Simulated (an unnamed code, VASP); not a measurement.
Bi4Te: VASP beside the unnamed code

INCAR

```
SYSTEM = Bi4Te
PREC = Accurate
ENCUT = 520
EDIFF = 1E-6
ISMEAR = 0
SIGMA = 0.1
LREAL = .FALSE.
LASPH = .TRUE.
NELM = 100
ALGO = Normal
ISIF = 2
LWAVE = .FALSE.
LCHARG = .FALSE.
GGA = PE
NBANDS = 41
```

File KPOINTS:

```
Automatic mesh
0
G
  4 4 4
  0 0 0
```

The input POSCAR:

```
Bi4Te
1.0
   -3.4205009300      3.4205009300      3.4205009300
    3.4205009300     -3.4205009300      3.4205009300
    3.4205009300      3.4205009300     -3.4205009300
Bi Te
4 1
Direct
    0.0000000000      0.0000000000      0.5000000000
    0.5000000000      0.0000000000      0.0000000000
    0.0000000000      0.5000000000      0.0000000000
    0.5000000000      0.5000000000      0.5000000000
    0.0000000000      0.0000000000      0.0000000000
```

Input for the unnamed code:

```yaml
crystal:
  lattice:
    - [-3.42050093, 3.42050093, 3.42050093]
    - [3.42050093, -3.42050093, 3.42050093]
    - [3.42050093, 3.42050093, -3.42050093]
  atoms:
    - { symbol: Bi, position: [0.0, 0.0, 0.5] }
    - { symbol: Bi, position: [0.5, 0.0, 0.0] }
    - { symbol: Bi, position: [0.0, 0.5, 0.0] }
    - { symbol: Bi, position: [0.5, 0.5, 0.5] }
    - { symbol: Te, position: [0.0, 0.0, 0.0] }
basis:
  ecutwfc: 420
kpoints:
  mp_grid: { grid: [4, 4, 4] }
hamiltonian:
  xc: pbe
scf:
  occupations: { method: gaussian, width: 0.1 }
  lower_state_search: "off"
output:
  forces: true
  stress: true
  eigenvalues: true
```

Change from the starting cell: species swapped into the Hg4Pt type (Im-3m, No. 229).

Alike in both runs: task single point; functional PBE; k mesh 4 × 4 × 4; occupations gaussian, width 0.1 eV; no spin polarisation.

```csv
,VASP,unnamed code
version,VASP 6.6.1,unnamed code
potentials or method,"VASP PAW PBE potentials, release 64 (Bi_d, Te)","scalar-relativistic, plane waves, PAW"
plane-wave cutoff (eV),520,420
valence electrons in the cell,66,76
```

|  | VASP | unnamed code | unnamed code less VASP |
| --- | --- | --- | --- |
| gap on the k mesh at the Fermi level (eV) | none | none | - |
| pressure (GPa) | 9.8 | 9.9 | +0.08 |

A gap of «none» marks a metal or a gap that the smearing closes. VASP's potentials hold 66 valence electrons a cell and the unnamed code's 76, so a difference there can come from the potentials and not from the codes.

Neither program's run includes spin-orbit coupling.

Run times:

|  | VASP | unnamed code |
| --- | --- | --- |
| wall time | not given | 3.7 s |
| run on | 1 core | 1 thread |
| processor | virtual AMD Turin | Arm Neoverse V1 |
| launch command | `mpirun -np 1 vasp_std > vasp.out` | `dft run input.yaml --threads 1 --pin off --max-ram 2560MiB --backend cpu --events-out ev --progress --plain --runs-dir out` |

Each run was timed once on a shared host, so it is rough. A time includes anything else that the run computed. The unnamed code was a development build. These times show the scale of the cost.
